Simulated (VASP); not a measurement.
# WS2 (R3m) in VASP: further runs

WS2 is run at these levels: PBEsol; tasks: single point, relaxation of shape and atoms at fixed volume.

Program: VASP 6.6.1. These are calculated values, not measurements. Logs are shortened: lines on timing, memory, paths and dates and some standing lists are left out, and cuts for length are marked.

### 1 The cell of the first run

Symmetry: R3m, No. 160, trigonal system. Conventional cell: a = 3.068 Å, b = 3.068 Å, c = 19.629 Å, α = 90.00°, β = 90.00°, γ = 120.00°. W (site symmetry 3m) has 6 S at 2.27 to 2.47 Å within 3.0 Å. S (site symmetry 3m) has 3 W at 2.47 Å and 7 S at 3.07 to 3.15 Å within 3.3 Å. Within 3.0 Å of S (site symmetry 3m) lie 3 W at 2.27 Å.

### 2 Single point, PBEsol (strained and its atoms moved)

INCAR reads:

```
SYSTEM = WS2
PREC     = Accurate       ! precision mode
ENCUT    = 520            ! plane-wave cutoff, eV
EDIFF    = 1E-6           ! SCF threshold, eV
ISMEAR   = 0              ! smearing method
SIGMA    = 0.02           ! smearing width, eV
LREAL    = .False.        ! projectors in reciprocal space
LASPH    = .True.         ! aspherical terms in the spheres
NELM     = 80             ! most SCF steps
ALGO     = Normal         ! electronic algorithm
ISIF     = 2              ! what is computed and relaxed
LWAVE    = .False.        ! write WAVECAR
LCHARG   = .True.         ! write CHGCAR
GGA      = PS             ! functional
LELF     = .True.         ! ELF
LVHAR    = .True.       
NBANDS   = 20             ! bands
```

KPOINTS reads:

```
regular mesh
0
Gamma
  12 12 12
  0 0 0
```

POSCAR reads:

```
WS2
1.0
    1.5341409834      0.8857367097      6.5429294947
   -1.5341409834      0.8857367097      6.5429294947
    0.0000000000     -1.7714734194      6.5429294947
W S
1 2
Direct
   -0.0056683106     -0.0056683106     -0.0056683106
    0.7486869349      0.7486869349      0.7486869349
    0.5882813757      0.5882813757      0.5882813757
```

Potentials or basis: VASP PAW PBE potentials, release 64 (W_sv, S).

Started as:

```console
$ cat potpaw_PBE.64/W_sv/POTCAR potpaw_PBE.64/S/POTCAR > POTCAR
$ mpirun -np 1 vasp_std > vasp.out
```

OUTCAR:

```text
SYSTEM = WS2
   PREC = Accurate
   ENCUT = 520
   EDIFF = 1E-6
   ISMEAR = 0
   LREAL = .False.
   LASPH = .True.
   NELM = 80
   ISIF = 2
   GGA = PS

 ion  position               nearest neighbor table
   1  0.994  0.994  0.994-   3 2.27   3 2.27   3 2.27   2 2.47   2 2.47   2 2.47
   2  0.749  0.749  0.749-   1 2.47   1 2.47   1 2.47
   3  0.588  0.588  0.588-   1 2.27   1 2.27   1 2.27

  LATTYP: Found a trigonal (rhomboedric) cell.
 ALAT       =     6.7784986869
 COS(alpha) =     0.8975543536

  Lattice vectors:

 A1 = (   1.5341409834,   0.8857367097,   6.5429294947)
 A2 = (  -1.5341409834,   0.8857367097,   6.5429294947)
 A3 = (   0.0000000000,  -1.7714734194,   6.5429294947)

Analysis of symmetry for initial positions (statically):
=====================================================================
 Subroutine PRICEL returns:
 Original cell was already a primitive cell.

 Routine SETGRP: Setting up the symmetry group for a
 trigonal (rhombohedral) supercell.

 Subroutine GETGRP returns: Found  6 space group operations
 (whereof  6 operations were pure point group operations)
 out of a pool of 12 trial point group operations.

The static configuration has the point symmetry C_3v.

Analysis of symmetry for dynamics (positions and initial velocities):
=====================================================================
 Subroutine PRICEL returns:
 Original cell was already a primitive cell.

 Routine SETGRP: Setting up the symmetry group for a
 trigonal (rhombohedral) supercell.

 Subroutine GETGRP returns: Found  6 space group operations
 (whereof  6 operations were pure point group operations)
 out of a pool of 12 trial point group operations.

The dynamic configuration has the point symmetry C_3v.

 Subroutine INISYM returns: Found  6 space group operations
 (whereof  6 operations are pure point group operations),
 and found     1 'primitive' translations

----------------------------------------------------------------------------------------

                                     Primitive cell

  volume of cell :      53.3450

  direct lattice vectors                    reciprocal lattice vectors
     1.534140983  0.885736710  6.542929495     0.325915288  0.188167279  0.050945579
    -1.534140983  0.885736710  6.542929495    -0.325915288  0.188167279  0.050945579
     0.000000000 -1.771473419  6.542929495     0.000000000 -0.376334558  0.050945579

  length of vectors
     6.778498687  6.778498687  6.778498687     0.379767234  0.379767234  0.379767234

  position of ions in fractional coordinates (direct lattice)
     0.994331689  0.994331689  0.994331689
     0.748686935  0.748686935  0.748686935
     0.588281376  0.588281376  0.588281376

  ion indices of the primitive-cell ions
   primitive index   ion index
                 1           1
                 2           2
                 3           3

----------------------------------------------------------------------------------------

 KPOINTS: regular mesh

Automatic generation of k-mesh.
 Grid dimensions read from file:
 generate k-points for:   12   12   12

 Generating k-lattice:

  Cartesian coordinates                     Fractional coordinates (reciprocal lattice)
     0.027159607  0.015680607  0.004245465     0.083333333 -0.000000000 -0.000000000
    -0.027159607  0.015680607  0.004245465    -0.000000000  0.083333333 -0.000000000
     0.000000000 -0.031361213  0.004245465    -0.000000000 -0.000000000  0.083333333

  Length of vectors
     0.031647269  0.031647269  0.031647269

  Shift w.r.t. Gamma in fractional coordinates (k-lattice)
     0.000000000  0.000000000  0.000000000

 Subroutine IBZKPT returns following result:
 ===========================================

 Found    189 irreducible k-points:

 Following reciprocal coordinates:
            Coordinates               Weight
  0.000000  0.000000  0.000000      1.000000
  0.083333  0.000000  0.000000      6.000000
  0.166667 -0.000000 -0.000000      6.000000
  0.250000 -0.000000  0.000000      6.000000
  0.333333 -0.000000  0.000000      6.000000
  0.416667  0.000000  0.000000      6.000000
[... 16 lines left out ...]
  0.500000  0.166667 -0.000000     12.000000
 -0.416667  0.166667 -0.000000     12.000000
 [... further k-points ...]
   k-points           NKPTS =    189   k-points in BZ     NKDIM =    189   number of bands    NBANDS=     20
   number of dos      NEDOS =    301   number of ions     NIONS =      3
   total plane-waves  NPLWV = 125000
   dimension x,y,z NGX =    50 NGY =   50 NGZ =   50
   dimension x,y,z NGXF=   100 NGYF=  100 NGZF=  100
   ions per type =               1   2
   NGX,Y,Z   is equivalent  to a cutoff of  12.26, 12.26, 12.26 a.u.
   NGXF,Y,Z  is equivalent  to a cutoff of  24.53, 24.53, 24.53 a.u.
 SYSTEM =  WS2
   PREC   = accura    normal or accurate (medium, high low for compatibility)
   ISTART =      0    job   : 0-new  1-cont  2-samecut
   ICHARG =      2    charge: 1-file 2-atom 10-const
   ISPIN  =      1    spin polarized calculation?
   LNONCOLLINEAR =      F non collinear calculations
   LSORBIT =      F    spin-orbit coupling
   LASPH  =      T    aspherical Exc in radial PAW
   ENCUT  =  520.0 eV  38.22 Ry    6.18 a.u.  12.60 12.60 12.60*2*pi/ulx,y,z
   NELM   =     80;   NELMIN=  2; NELMDL= -5     # of ELM steps
   EDIFF  = 0.1E-05   stopping-criterion for ELM
   LREAL  =      F    real-space projection
   EDIFFG = 0.1E-04   stopping-criterion for IOM
   NSW    =      0    number of steps for IOM
   IBRION =     -1    ionic relax: 0-MD 1-quasi-New 2-CG
   NFREE  =      0    steps in history (QN), initial steepest desc. (CG)
   ISIF   =      2    stress and relaxation
   ISYM   =      2    0-nonsym 1-usesym 2-fastsym
   POTIM  = 0.5000    time-step for ionic-motion
   TEBEG  =    0.0;   TEEND  =   0.0 temperature during run
   PSTRESS=    0.0 pullay stress
   NELECT =      26.0000    total number of electrons
   NUPDOWN=      -1.0000    fix difference up-down
   EMIN   =  10.00;   EMAX   =-10.00  energy-range for DOS
   EFERMI =   0.00;   METHOD = LEGACY
   ISMEAR =     0;   SIGMA  =   0.02  broadening in eV -4-tet -1-fermi 0-gaus
   EFERMI_NEDOS =   21; number of points for ismear=-14 and -15
   IALGO  =     38    algorithm
   IMIX   =      4    mixing-type and parameters
     AMIX     =   0.40;   BMIX     =  1.00
     AMIX_MAG =   1.60;   BMIX_MAG =  1.00
  volume/ion in A,a.u.               =      17.78       120.00
  Fermi-wavevector in a.u.,A,eV,Ry     =   1.288353  2.434634 22.583671  1.659853
  Thomas-Fermi vector in A             =   2.420312
   LORBIT       =      0    0 simple, 1 ext, 2 COOP (PROOUT), +10 PAW based schemes
   GGA     = PS    functional components
   LHFCALC =     F    Hartree Fock is set to
   AEXX    =    0.0000 exact exchange contribution
   IVDW    =     0    specifies the selected vdW correction
   LEPSILON=     F    determine dielectric tensor
   LRPA    =     F    only Hartree local field effects (RPA)
 non-spin polarized calculation
 Gauss-broadening in eV      SIGMA  =   0.02
  energy-cutoff  :      520.00
  volume of cell :       53.34
 maximum number of plane-waves:      1455
   NGX = 25   NGY = 25   NGZ = 25

 number of electron      25.9999999 magnetization

 Free energy of the ion-electron system (eV)
  ---------------------------------------------------
  ext. energy  EPLUGINS =         0.00000000
  ---------------------------------------------------
  free energy    TOTEN  =       -24.79838621 eV

  energy without entropy =      -24.79838621  energy(sigma->0) =      -24.79838621

 E-fermi :   7.4505     XC(G=0): -10.9573

 val. band max:        7.1080926244   @ k =   0.5000   0.5000   0.5000
 cond. band min:       8.0707682702   @ k =  -0.1667   0.1667   0.0000
 fundamental gap:      0.9626756458
 Fermi energy:         7.4504913386

 k-point     1 :       0.0000    0.0000    0.0000
  band No.  band energies     occupation
      1     -67.1087      2.00000
      2     -31.4799      2.00000
      3     -31.1912      2.00000
      4     -31.1912      2.00000
      5      -8.6553      2.00000
      6      -6.6747      2.00000
[... 12 lines left out ...]
     19      14.7041      0.00000
     20      15.7360      0.00000

 k-point     2 :       0.0833    0.0000    0.0000
  band No.  band energies     occupation
      1     -67.1067      2.00000
      2     -31.4736      2.00000
      3     -31.2260      2.00000
      4     -31.1992      2.00000
      5      -8.5229      2.00000
      6      -6.6256      2.00000
[... 12 lines left out ...]
     19      14.9066      0.00000
     20      16.2446      0.00000

 k-point     3 :       0.1667   -0.0000   -0.0000
  band No.  band energies     occupation
      1     -67.1014      2.00000
      2     -31.4567      2.00000
      3     -31.3199      2.00000
      4     -31.2208      2.00000
      5      -8.1469      2.00000
      6      -6.4839      2.00000
[... 12 lines left out ...]
     19      15.5320      0.00000
     20      16.5367      0.00000

 k-point     4 :       0.2500   -0.0000    0.0000
  band No.  band energies     occupation
      1     -67.0941      2.00000
      2     -31.4533      2.00000
      3     -31.4261      2.00000
      4     -31.2503      2.00000
      5      -7.5931      2.00000
      6      -6.2654      2.00000
[... 12 lines left out ...]
     19      15.5438      0.00000
     20      16.0488      0.00000

 k-point     5 :       0.3333   -0.0000    0.0000
  band No.  band energies     occupation
      1     -67.0869      2.00000
      2     -31.5721      2.00000
      3     -31.4074      2.00000
      4     -31.2796      2.00000
      5      -6.9838      2.00000
      6      -5.9935      2.00000
[... 12 lines left out ...]
     19      14.7543      0.00000
     20      14.9714      0.00000
[... 353 lines left out ...]
      6      -6.1536      2.00000
[... 12 lines left out ...]
     19      15.5714      0.00000
     20      16.2674      0.00000

 k-point    22 :       0.4167    0.1667    0.0000
  band No.  band energies     occupation
      1     -67.0842      2.00000
      2     -31.5716      2.00000
      3     -31.3988      2.00000
      4     -31.3376      2.00000
      5      -6.7443      2.00000
      6      -5.8693      2.00000
[... 12 lines left out ...]
     19      14.9544      0.00000
     20      16.1835      0.00000

 k-point    23 :       0.5000    0.1667   -0.0000
  band No.  band energies     occupation
      1     -67.0796      2.00000
      2     -31.6311      2.00000
      3     -31.3842      2.00000
      4     -31.3740      2.00000
      5      -6.3469      2.00000
      6      -5.5663      2.00000
[... 12 lines left out ...]
     19      14.8293      0.00000
     20      16.1922      0.00000

 k-point    24 :      -0.4167    0.1667   -0.0000
  band No.  band energies     occupation
      1     -67.0779      2.00000
      2     -31.6525      2.00000
      3     -31.3885      2.00000
      4     -31.3778      2.00000
      5      -6.2083      2.00000
      6      -5.4196      2.00000
[... 12 lines left out ...]
     19      15.1757      0.00000
     20      16.0751      0.00000

 [... further k-points ...]

------------------------ aborting loop because EDIFF is reached ----------------------------------------

  FORCE on cell =-STRESS in cart. coord.  units (eV):
  Direction    XX          YY          ZZ          XY          YZ          ZX
  --------------------------------------------------------------------------------------
  -------------------------------------------------------------------------------------
  Total        4.1377372      4.1377372      2.0939175      0.0000000      0.0000000      0.0000000
  in kB      124.2739447    124.2739446     62.8892970      0.0000000      0.0000000      0.0000000
  external PRESSURE =     103.8123954 kB  Pullay stress =       0.0000000 kB

 VOLUME and BASIS-vectors are now :
 -----------------------------------------------------------------------------
  energy-cutoff  :      520.00
  volume of cell :       53.34
      direct lattice vectors                 reciprocal lattice vectors
     1.534140983  0.885736710  6.542929495     0.325915288  0.188167279  0.050945579
    -1.534140983  0.885736710  6.542929495    -0.325915288  0.188167279  0.050945579
     0.000000000 -1.771473419  6.542929495     0.000000000 -0.376334558  0.050945579

 POSITION                                       TOTAL-FORCE (eV/Angst)
 -----------------------------------------------------------------------------------
      0.00000      0.00000     19.51753         0.000000      0.000000      5.350630
      0.00000      0.00000     14.69582         0.000000     -0.000000     -1.730288
      0.00000      0.00000     11.54725         0.000000     -0.000000     -3.620342
 -----------------------------------------------------------------------------------
    total drift:                               -0.000000      0.000000      0.000072

  FREE ENERGIE OF THE ION-ELECTRON SYSTEM (eV)
  ---------------------------------------------------
  free  energy   TOTEN  =       -24.7983862122 eV

  energy  without entropy=      -24.7983862122  energy(sigma->0) =      -24.79838621
```

Run time: 18 min. Hardware: 1 thread of AMD EPYC 7R43 (Zen 3), shared host; peak memory 0.42 GiB.

What came out:

| Property | Result |
| --- | --- |
| Free energy | -24.7984 eV |
| Pressure | 10.4 GPa |
| Largest force | 5.351 eV/Å |
| Band gap on the k mesh | 0.96 eV, indirect (least direct gap 1.98 eV) |

Forces in eV/Å, atoms in the order of the input:
```
W    0.000  0.000  5.351
S    0.000  0.000 -1.730
S    0.000  0.000 -3.620
```

Caveat: the cell differs from its parent crystal (strained and its atoms moved); the PAW data sets were made with another functional, which shifts forces and pressure a little; spin-orbit coupling is left out, which moves the levels of the heavy elements.

### 3 Single point, PBEsol (strained and its atoms moved)

INCAR reads:

```
SYSTEM = WS2
ALGO = Normal ; EDIFF = 1E-6
ENCUT = 520 ; GGA = PS
ISIF = 2 ; ISMEAR = 0
LASPH = .TRUE. ; LCHARG = .FALSE.
LREAL = .FALSE. ; LWAVE = .FALSE.
NBANDS = 20 ; NELM = 80
PREC = Accurate ; SIGMA = 0.02
```

KPOINTS reads:

```
k-points
0
G
  12 12 12
  0 0 0
```

POSCAR reads:

```
WS2
1.0
    1.5678684316      0.9052092610      6.3047784235
   -1.5678684316      0.9052092610      6.3047784235
    0.0000000000     -1.8104185220      6.3047784235
W S
1 2
Direct
    0.0012802669      0.0012802669      0.0012802669
    0.7513089404      0.7513089404      0.7513089404
    0.5787107927      0.5787107927      0.5787107927
```

Potentials or basis: VASP PAW PBE potentials, release 64 (W_sv, S).

Started as:

```console
$ cat potpaw_PBE.64/W_sv/POTCAR potpaw_PBE.64/S/POTCAR > POTCAR
$ mpirun -np 1 vasp_std > vasp.out
```

OUTCAR:

```text
SYSTEM = WS2
   EDIFF = 1E-6
   ENCUT = 520
   GGA = PS
   ISIF = 2
   ISMEAR = 0
   LASPH = .TRUE.
   LREAL = .FALSE.
   NELM = 80
   PREC = Accurate

 ion  position               nearest neighbor table
   1  0.001  0.001  0.001-   2 2.40   2 2.40   2 2.40   3 2.48   3 2.48   3 2.48
   2  0.751  0.751  0.751-   1 2.40   1 2.40   1 2.40
   3  0.579  0.579  0.579-   1 2.48   1 2.48   1 2.48

  LATTYP: Found a trigonal (rhomboedric) cell.
 ALAT       =     6.5595614331
 COS(alpha) =     0.8857385793

  Lattice vectors:

 A1 = (   1.5678684316,   0.9052092610,   6.3047784235)
 A2 = (  -1.5678684316,   0.9052092610,   6.3047784235)
 A3 = (   0.0000000000,  -1.8104185220,   6.3047784235)

Analysis of symmetry for initial positions (statically):
=====================================================================
 Subroutine PRICEL returns:
 Original cell was already a primitive cell.

 Routine SETGRP: Setting up the symmetry group for a
 trigonal (rhombohedral) supercell.

 Subroutine GETGRP returns: Found  6 space group operations
 (whereof  6 operations were pure point group operations)
[... 164 lines left out ...]

  energy without entropy =      -25.15583453  energy(sigma->0) =      -25.15583453

 E-fermi :   7.2038     XC(G=0): -11.1066

 val. band max:        7.0057758761   @ k =   0.5000   0.5000   0.5000
 cond. band min:       8.0185783599   @ k =  -0.1667   0.1667   0.0000
 fundamental gap:      1.0128024838
 Fermi energy:         7.2038169340

 k-point     1 :       0.0000    0.0000    0.0000
  band No.  band energies     occupation
      1     -67.3253      2.00000
      2     -31.5856      2.00000
      3     -31.3641      2.00000
      4     -31.3641      2.00000
      5      -8.2090      2.00000
      6      -6.4100      2.00000
[... 541 lines left out ...]
     19      15.3341      0.00000
     20      15.5834      0.00000

 [... further k-points ...]

------------------------ aborting loop because EDIFF is reached ----------------------------------------

  FORCE on cell =-STRESS in cart. coord.  units (eV):
  Direction    XX          YY          ZZ          XY          YZ          ZX
  --------------------------------------------------------------------------------------
  -------------------------------------------------------------------------------------
  Total       -0.7650227     -0.7650227     -3.4852682      0.0000000      0.0000000      0.0000000
  in kB      -22.8299635    -22.8299635   -104.0080858      0.0000000      0.0000000      0.0000000
  external PRESSURE =     -49.8893376 kB  Pullay stress =       0.0000000 kB

 VOLUME and BASIS-vectors are now :
 -----------------------------------------------------------------------------
  energy-cutoff  :      520.00
  volume of cell :       53.69
      direct lattice vectors                 reciprocal lattice vectors
     1.567868432  0.905209261  6.304778424     0.318904310  0.184119489  0.052869952
    -1.567868432  0.905209261  6.304778424    -0.318904310  0.184119489  0.052869952
     0.000000000 -1.810418522  6.304778424     0.000000000 -0.368238978  0.052869952

 POSITION                                       TOTAL-FORCE (eV/Angst)
 -----------------------------------------------------------------------------------
      0.00000      0.00000      0.02422         0.000000      0.000000     -1.585439
      0.00000      0.00000     14.21051         0.000000     -0.000000     -0.300951
      0.00000      0.00000     10.94593         0.000000     -0.000000      1.886390
 -----------------------------------------------------------------------------------
    total drift:                                0.000000      0.000000      0.000061

  FREE ENERGIE OF THE ION-ELECTRON SYSTEM (eV)
  ---------------------------------------------------
  free  energy   TOTEN  =       -25.1558345261 eV

  energy  without entropy=      -25.1558345261  energy(sigma->0) =      -25.15583453
```

It took 16 min on 1 thread of AMD EPYC 7R43 (Zen 3), shared host; peak memory 0.42 GiB.

What came out:

```
Free energy            : -25.1558 eV
Pressure               : -5.0 GPa
Largest force          : 1.886 eV/Å
Band gap on the k mesh : 1.01 eV, indirect (least direct gap 2.14 eV)
```

Forces on the atoms (eV/Å):
```
W    0.000  0.000 -1.585
S    0.000  0.000 -0.301
S    0.000  0.000  1.886
```

Caveat: the cell differs from its parent crystal (strained and its atoms moved); the PAW data sets were made with another functional, which shifts forces and pressure a little; spin-orbit coupling is left out, which moves the levels of the heavy elements.

[end of part 1 of 3]
